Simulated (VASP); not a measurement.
# InP (I4mm) in VASP: further runs

InP is run at these levels: PBE; tasks: single point, relaxation of cell and atoms.

Everything below comes from runs of VASP 6.6.1. Logs are shortened: lines on timing, memory, paths and dates and some standing lists are left out, and cuts for length are marked.

### Step 1. The cell of the first run

Symmetry: I4mm, No. 107, tetragonal system. Conventional cell: a = 3.736 Å, b = 3.736 Å, c = 6.551 Å, α = 90.00°, β = 90.00°, γ = 90.00°. In (site symmetry 4mm) has 5 P at 2.61 to 2.73 Å within 3.4 Å. P (site symmetry 4mm) has 5 In at 2.61 to 2.73 Å within 3.4 Å.

### Step 2. Single point, PBE

INCAR

```
SYSTEM = InP
PREC = Accurate ; ENCUT = 500
EDIFF = 1E-6 ; ISMEAR = -1
SIGMA = 0.1 ; LREAL = .False.
LASPH = .True. ; NELM = 120
ALGO = Normal ; ISIF = 2
LWAVE = .False. ; LCHARG = .False.
GGA = PE ; NBANDS = 16
GGA_COMPAT = .False.
```

KPOINTS

```
regular mesh
0
Gamma
  6 6 6
  0 0 0
```

POSCAR

```
InP
1.0
    0.0000000000      3.7361424677      0.0000000000
    3.7361424677      0.0000000000      0.0000000000
    1.8680712338      1.8680712338     -3.2755073842
In P
1 1
Direct
    0.0150739854      0.0150739854     -0.0301479708
    0.4129260146      0.4129260146      0.1741479708
```

Potentials or basis: VASP PAW PBE potentials, release 64 (In_d, P).

The run is started by

```sh
$ cat potpaw_PBE.64/In_d/POTCAR potpaw_PBE.64/P/POTCAR > POTCAR
$ mpirun -np 1 vasp_std > vasp.out
```

OUTCAR:

```text
SYSTEM = InP
   PREC = Accurate
   ENCUT = 500
   EDIFF = 1E-6
   ISMEAR = -1
   LREAL = .False.
   LASPH = .True.
   NELM = 120
   ISIF = 2
   GGA = PE

 ion  position               nearest neighbor table
   1  0.015  0.015  0.970-   2 2.61   2 2.73   2 2.73   2 2.73   2 2.73
   2  0.413  0.413  0.174-   1 2.61   1 2.73   1 2.73   1 2.73   1 2.73

  LATTYP: Found a body centered tetragonal cell.
 ALAT       =     3.7361424677
 C/A-ratio  =     1.7534167460

  Lattice vectors:

 A1 = (  -1.8680712338,   1.8680712339,   3.2755073842)
 A2 = (   1.8680712339,  -1.8680712338,   3.2755073842)
 A3 = (   1.8680712338,   1.8680712338,  -3.2755073842)

Analysis of symmetry for initial positions (statically):
=====================================================================
 Subroutine PRICEL returns:
 Original cell was already a primitive cell.

 Routine SETGRP: Setting up the symmetry group for a
 body centered tetragonal supercell.

 Subroutine GETGRP returns: Found  8 space group operations
 (whereof  8 operations were pure point group operations)
 out of a pool of 16 trial point group operations.

The static configuration has the point symmetry C_4v.

Analysis of symmetry for dynamics (positions and initial velocities):
=====================================================================
 Subroutine PRICEL returns:
 Original cell was already a primitive cell.

 Routine SETGRP: Setting up the symmetry group for a
 body centered tetragonal supercell.

 Subroutine GETGRP returns: Found  8 space group operations
 (whereof  8 operations were pure point group operations)
 out of a pool of 16 trial point group operations.

The dynamic configuration has the point symmetry C_4v.

 Subroutine INISYM returns: Found  8 space group operations
 (whereof  8 operations are pure point group operations),
 and found     1 'primitive' translations

----------------------------------------------------------------------------------------

                                     Primitive cell

  volume of cell :      45.7220

  direct lattice vectors                    reciprocal lattice vectors
     0.000000000  3.736142468  0.000000000     0.000000000  0.267655746  0.152648106
     3.736142468  0.000000000  0.000000000     0.267655746  0.000000000  0.152648106
     1.868071234  1.868071234 -3.275507384     0.000000000  0.000000000 -0.305296213

  length of vectors
     3.736142468  3.736142468  4.208126530     0.308125044  0.308125044  0.305296213

  position of ions in fractional coordinates (direct lattice)
     0.015073985  0.015073985  0.969852029
     0.412926015  0.412926015  0.174147971

  ion indices of the primitive-cell ions
   primitive index   ion index
                 1           1
                 2           2

----------------------------------------------------------------------------------------

 KPOINTS: regular mesh

Automatic generation of k-mesh.
 Grid dimensions read from file:
 generate k-points for:    6    6    6

 Generating k-lattice:

  Cartesian coordinates                     Fractional coordinates (reciprocal lattice)
     0.000000000  0.044609291  0.025441351     0.166666667  0.000000000 -0.000000000
     0.044609291  0.000000000  0.025441351     0.000000000  0.166666667 -0.000000000
     0.000000000  0.000000000 -0.050882702     0.000000000  0.000000000  0.166666667

  Length of vectors
     0.051354174  0.051354174  0.050882702

  Shift w.r.t. Gamma in fractional coordinates (k-lattice)
     0.000000000  0.000000000  0.000000000

 Subroutine IBZKPT returns following result:
 ===========================================

 Found     30 irreducible k-points:

 Following reciprocal coordinates:
            Coordinates               Weight
  0.000000  0.000000  0.000000      1.000000
  0.166667  0.000000  0.000000      8.000000
  0.333333  0.000000  0.000000      8.000000
  0.500000  0.000000  0.000000      4.000000
  0.166667  0.166667  0.000000      8.000000
  0.333333  0.166667  0.000000     16.000000
[... 16 lines left out ...]
 -0.333333 -0.333333  0.166667      4.000000
 -0.166667 -0.333333  0.166667     16.000000
 [... further k-points ...]
   k-points           NKPTS =     30   k-points in BZ     NKDIM =     30   number of bands    NBANDS=     16
   number of dos      NEDOS =    301   number of ions     NIONS =      2
   total plane-waves  NPLWV =  25088
   dimension x,y,z NGX =    28 NGY =   28 NGZ =   32
   dimension x,y,z NGXF=    56 NGYF=   56 NGZF=   64
   ions per type =               1   1
   NGX,Y,Z   is equivalent  to a cutoff of  12.46, 12.46, 12.64 a.u.
   NGXF,Y,Z  is equivalent  to a cutoff of  24.92, 24.92, 25.28 a.u.
 SYSTEM =  InP
   PREC   = accura    normal or accurate (medium, high low for compatibility)
   ISTART =      0    job   : 0-new  1-cont  2-samecut
   ICHARG =      2    charge: 1-file 2-atom 10-const
   ISPIN  =      1    spin polarized calculation?
   LNONCOLLINEAR =      F non collinear calculations
   LSORBIT =      F    spin-orbit coupling
   LASPH  =      T    aspherical Exc in radial PAW
   ENCUT  =  500.0 eV  36.75 Ry    6.06 a.u.   6.81  6.81  7.67*2*pi/ulx,y,z
   NELM   =    120;   NELMIN=  2; NELMDL= -5     # of ELM steps
   EDIFF  = 0.1E-05   stopping-criterion for ELM
   LREAL  =      F    real-space projection
   EDIFFG = 0.1E-04   stopping-criterion for IOM
   NSW    =      0    number of steps for IOM
   IBRION =     -1    ionic relax: 0-MD 1-quasi-New 2-CG
   NFREE  =      0    steps in history (QN), initial steepest desc. (CG)
   ISIF   =      2    stress and relaxation
   ISYM   =      2    0-nonsym 1-usesym 2-fastsym
   POTIM  = 0.5000    time-step for ionic-motion
   TEBEG  =    0.0;   TEEND  =   0.0 temperature during run
   PSTRESS=    0.0 pullay stress
   NELECT =      18.0000    total number of electrons
   NUPDOWN=      -1.0000    fix difference up-down
   EMIN   =  10.00;   EMAX   =-10.00  energy-range for DOS
   EFERMI =   0.00;   METHOD = LEGACY
   ISMEAR =    -1;   SIGMA  =   0.10  broadening in eV -4-tet -1-fermi 0-gaus
   EFERMI_NEDOS =   21; number of points for ismear=-14 and -15
   IALGO  =     38    algorithm
   IMIX   =      4    mixing-type and parameters
     AMIX     =   0.40;   BMIX     =  1.00
     AMIX_MAG =   1.60;   BMIX_MAG =  1.00
  volume/ion in A,a.u.               =      22.86       154.27
  Fermi-wavevector in a.u.,A,eV,Ry     =   1.199841  2.267372 19.587212  1.439619
  Thomas-Fermi vector in A             =   2.335693
   LORBIT       =      0    0 simple, 1 ext, 2 COOP (PROOUT), +10 PAW based schemes
   GGA     = PE    functional components
   LHFCALC =     F    Hartree Fock is set to
   AEXX    =    0.0000 exact exchange contribution
   IVDW    =     0    specifies the selected vdW correction
   LEPSILON=     F    determine dielectric tensor
   LRPA    =     F    only Hartree local field effects (RPA)
 non-spin polarized calculation
  energy-cutoff  :      500.00
  volume of cell :       45.72
 maximum number of plane-waves:      1184
   NGX = 13   NGY = 13   NGZ = 15

 number of electron      17.9999999 magnetization

 Free energy of the ion-electron system (eV)
  ---------------------------------------------------
  ext. energy  EPLUGINS =         0.00000000
  ---------------------------------------------------
  free energy    TOTEN  =        -7.97309969 eV

  energy without entropy =       -7.95725950  energy(sigma->0) =       -7.96517960

 E-fermi :   6.3337     XC(G=0):  -9.9604

 val. band max:        6.2418658506   @ k =   0.5000   0.5000   0.1667
 cond. band min:       6.4396986567   @ k =   0.3333   0.0000   0.0000
 fundamental gap:      0.1978328061
 Fermi energy:         6.3337253976

 k-point     1 :       0.0000    0.0000    0.0000
  band No.  band energies     occupation
      1      -8.0420      2.00000
      2      -8.0038      2.00000
      3      -7.9357      2.00000
      4      -7.9319      2.00000
      5      -7.9319      2.00000
      6      -5.5305      2.00000
[... 8 lines left out ...]
     15      14.9754      0.00000
     16      15.8867      0.00000

 k-point     2 :       0.1667    0.0000    0.0000
  band No.  band energies     occupation
      1      -8.0433      2.00000
      2      -7.9812      2.00000
      3      -7.9564      2.00000
      4      -7.9398      2.00000
      5      -7.9198      2.00000
      6      -5.1987      2.00000
[... 8 lines left out ...]
     15      15.4601      0.00000
     16      15.7285      0.00000

 k-point     3 :       0.3333    0.0000    0.0000
  band No.  band energies     occupation
      1      -8.0596      2.00000
      2      -7.9936      2.00000
      3      -7.9727      2.00000
      4      -7.9041      2.00000
      5      -7.8992      2.00000
      6      -4.3072      2.00000
[... 8 lines left out ...]
     15      15.8820      0.00000
     16      16.6304      0.00000

 k-point     4 :       0.5000    0.0000    0.0000
  band No.  band energies     occupation
      1      -8.0711      2.00000
      2      -8.0120      2.00000
      3      -7.9781      2.00000
      4      -7.8891      2.00000
      5      -7.8729      2.00000
      6      -3.5841      2.00000
[... 8 lines left out ...]
     15      17.2718      0.00000
     16      17.7562      0.00000
[... 324 lines left out ...]
 k-point    22 :      -0.1667    0.5000    0.1667
  band No.  band energies     occupation
      1      -8.1105      2.00000
      2      -8.0063      2.00000
      3      -7.9614      2.00000
      4      -7.8987      2.00000
      5      -7.8740      2.00000
      6      -3.3785      2.00000
[... 8 lines left out ...]
     15      15.9748      0.00000
     16      19.5772      0.00000

 k-point    23 :      -0.3333   -0.3333    0.1667
  band No.  band energies     occupation
      1      -8.1833      2.00000
      2      -7.9921      2.00000
      3      -7.9492      2.00000
      4      -7.8926      2.00000
      5      -7.8660      2.00000
      6      -2.6412      2.00000
[... 8 lines left out ...]
     15      16.5086      0.00000
     16      17.4558      0.00000

 k-point    24 :      -0.1667   -0.3333    0.1667
  band No.  band energies     occupation
      1      -8.1236      2.00000
      2      -7.9989      2.00000
      3      -7.9432      2.00000
      4      -7.9106      2.00000
      5      -7.8854      2.00000
      6      -3.1566      2.00000
[... 8 lines left out ...]
     15      16.6816      0.00000
     16      17.8256      0.00000

 [... further k-points ...]

------------------------ aborting loop because EDIFF is reached ----------------------------------------

  FORCE on cell =-STRESS in cart. coord.  units (eV):
  Direction    XX          YY          ZZ          XY          YZ          ZX
  --------------------------------------------------------------------------------------
  -------------------------------------------------------------------------------------
  Total       -0.0132499     -0.0132499     -0.0121080      0.0000000     -0.0000000     -0.0000000
  in kB       -0.4642984     -0.4642984     -0.4242842      0.0000000     -0.0000000     -0.0000000
  external PRESSURE =      -0.4509603 kB  Pullay stress =       0.0000000 kB

 VOLUME and BASIS-vectors are now :
 -----------------------------------------------------------------------------
  energy-cutoff  :      500.00
  volume of cell :       45.72
      direct lattice vectors                 reciprocal lattice vectors
     0.000000000  3.736142468  0.000000000     0.000000000  0.267655746  0.152648106
     3.736142468  0.000000000  0.000000000     0.267655746  0.000000000  0.152648106
     1.868071234  1.868071234 -3.275507384     0.000000000  0.000000000 -0.305296213

 POSITION                                       TOTAL-FORCE (eV/Angst)
 -----------------------------------------------------------------------------------
      1.86807      1.86807     -3.17676         0.000000      0.000000      0.001618
      1.86807      1.86807     -0.57042        -0.000000     -0.000000     -0.001618
 -----------------------------------------------------------------------------------
    total drift:                                0.000011      0.000011      0.000550

  FREE ENERGIE OF THE ION-ELECTRON SYSTEM (eV)
  ---------------------------------------------------
  free  energy   TOTEN  =        -7.9730996895 eV

  energy  without entropy=       -7.9572595020  energy(sigma->0) =       -7.96517960
```

Run time: 7.7 s. Hardware: 1 thread of AMD EPYC 9R45 (Zen 5), shared host; peak memory 0.14 GiB.

Results:

- Free energy: -7.9731 eV
- Pressure: 0.0 GPa
- Band gap on the k mesh: zero (bands 9 and 10 overlap by 1.57 eV)

Levels at points of the mesh, in eV from the Fermi level:
```tsv
k point	band 6	band 7	band 8	band 9	band 10	band 11	band 12	band 13
(0.00, 0.00, 0.00)	-11.86	-0.43	-0.43	-0.18	0.14	4.33	6.17	6.19
(0.50, 0.00, 0.00)	-9.92	-6.47	-1.55	0.37	1.72	4.32	4.42	5.48
(0.50, 0.50, 0.00)	-8.69	-4.62	-3.17	-3.04	-1.20	2.71	7.24	9.04
(0.00, 0.00, 0.50)	-9.98	-5.82	-1.63	-1.63	-0.17	4.48	8.40	10.13
```

Caveat: spin-orbit coupling is left out, which moves the levels of the heavy elements.

### Step 3. Single point, PBE

INCAR

```
  PREC = Accurate
  ENCUT = 500
  EDIFF = 1E-6
  ISMEAR = -1
  SIGMA = 0.1
  LREAL = False
  LASPH = True
  NELM = 120
  ALGO = Normal
  ISIF = 2
  LWAVE = False
  LCHARG = False
  GGA = PE
  NBANDS = 16
  GGA_COMPAT = False
```

KPOINTS

```
regular mesh
0
Gamma
  6 6 6
```

POSCAR

```
InP
1.0
    0.0000000000      3.7361425374      0.0000000000
    3.7361425374      0.0000000000      0.0000000000
    1.8680712687      1.8680712687     -3.2755072896
In P
1 1
Direct
    0.0150739751      0.0150739751     -0.0301479501
    0.4129260249      0.4129260249      0.1741479501
```

Potentials or basis: VASP PAW PBE potentials, release 64 (In_d, P).

The run is started by

```sh
$ cat potpaw_PBE.64/In_d/POTCAR potpaw_PBE.64/P/POTCAR > POTCAR
$ mpirun -np 1 vasp_std > vasp.out
```

It took 7.9 s on 1 thread of AMD EPYC 9R45 (Zen 5), shared host; peak memory 0.14 GiB.

It converged, with:

```yaml
Free_energy: -7.9731 eV
Pressure: 0.0 GPa
Band_gap_on_the_k_mesh: zero (bands 9 and 10 overlap by 1.57 eV)
```

Levels at points of the mesh, in eV from the Fermi level:
```
           k point  band 6  band 7  band 8  band 9  band 10  band 11  band 12  band 13
(0.00, 0.00, 0.00)  -11.86   -0.43   -0.43   -0.18     0.14     4.33     6.17     6.19
(0.50, 0.00, 0.00)   -9.92   -6.47   -1.55    0.37     1.72     4.32     4.42     5.48
(0.50, 0.50, 0.00)   -8.69   -4.62   -3.17   -3.04    -1.20     2.71     7.24     9.04
(0.00, 0.00, 0.50)   -9.98   -5.82   -1.63   -1.63    -0.17     4.48     8.40    10.13
```

Caveat: spin-orbit coupling is left out, which moves the levels of the heavy elements.

### Step 4. Relaxation of cell and atoms, PBE

This run uses another cell than the first one, of 21.79 Å³/atom.

INCAR

```
SYSTEM = InP
ALGO = Normal ; EDIFF = 1E-7
EDIFFG = -0.01 ; ENCUT = 500
GGA = PE ; GGA_COMPAT = .False.
IBRION = 2 ; ISIF = 3
ISMEAR = -1 ; LASPH = .True.
LCHARG = .False. ; LREAL = .False.
LWAVE = .False. ; NELM = 120
NELMIN = 4 ; NSW = 60
PREC = Accurate ; SIGMA = 0.1
```

KPOINTS

```
k-points
0
Gamma
  6 6 6
  0 0 0
```

POSCAR

```
InP
1.0
    0.0000000000      3.8260000000      0.0000000000
    3.8260000000      0.0000000000      0.0000000000
    1.9130000000      1.9130000000     -2.9776080000
In P
1 1
Direct
    0.0000000000      0.0000000000      0.0000000000
    0.4280000000      0.4280000000      0.1440000000
```

The run is started by

```sh
$ cat potpaw_PBE.64/In_d/POTCAR potpaw_PBE.64/P/POTCAR > POTCAR
$ mpirun -np 1 vasp_std > vasp.out
```

Wall time 66 s (1 thread of AMD EPYC 9R45 (Zen 5), shared host); peak memory 0.14 GiB.

Results (log left out):

- Free energy: -7.9728 eV
- Relaxed volume: 22.86 Å³/atom
- Relaxed cell: a = 3.736 Å, b = 3.736 Å, c = 4.208 Å, α = 63.65°, β = 63.65°, γ = 90.00°
- Space group after relaxing (to 0.1 Å): I4mm (No. 107)
- Energy gained by relaxing: 30.4 meV/atom
- Ionic steps: 14
- Pressure after relaxing: 0.0 GPa
- Band gap on the k mesh: zero (bands 9 and 10 overlap by 1.57 eV)

Step by step:
```csv
step,energy change (eV),largest force (eV/Å),pressure (GPa),volume (Å³)
1,0.0000,0.3168,1.32,43.59
2,-0.0247,0.2513,-0.55,44.70
3,-0.0261,0.1613,-0.26,44.48
4,-0.0295,0.1762,0.16,44.31
5,-0.0336,0.2080,1.27,43.90
6,-0.0351,0.2056,1.25,43.95
7,-0.0393,0.1958,1.19,44.11
8,-0.0472,0.1636,1.06,44.41
9,-0.0583,0.0441,0.78,45.00
10,-0.0401,0.4151,0.26,46.15
11,-0.0596,0.0493,0.69,45.23
12,-0.0596,0.0599,0.67,45.26
13,-0.0607,0.0135,0.12,45.62
14,-0.0608,0.0017,-0.02,45.72
```

Final structure:
```
CELL_PARAMETERS angstrom
0.00000 3.73604 0.00000
3.73604 0.00000 0.00000
1.86802 1.86802 -3.27561
ATOMIC_POSITIONS crystal
In 0.01512 0.01512 0.96975
P 0.41288 0.41288 0.17425
```

Levels at points of the mesh, in eV from the Fermi level:
```
           k point  band 6  band 7  band 8  band 9  band 10  band 11  band 12  band 13
(0.00, 0.00, 0.00)  -11.86   -0.43   -0.43   -0.18     0.14     4.33     6.17     6.19
(0.50, 0.00, 0.00)   -9.92   -6.47   -1.55    0.37     1.72     4.32     4.42     5.48
(0.50, 0.50, 0.00)   -8.69   -4.62   -3.17   -3.04    -1.20     2.71     7.24     9.04
(0.00, 0.00, 0.50)   -9.98   -5.82   -1.63   -1.63    -0.17     4.48     8.40    10.13
```

Caveat: spin-orbit coupling is left out, which moves the levels of the heavy elements.

The gap in the log of VASP goes by the Fermi energy; the results here count the filled bands.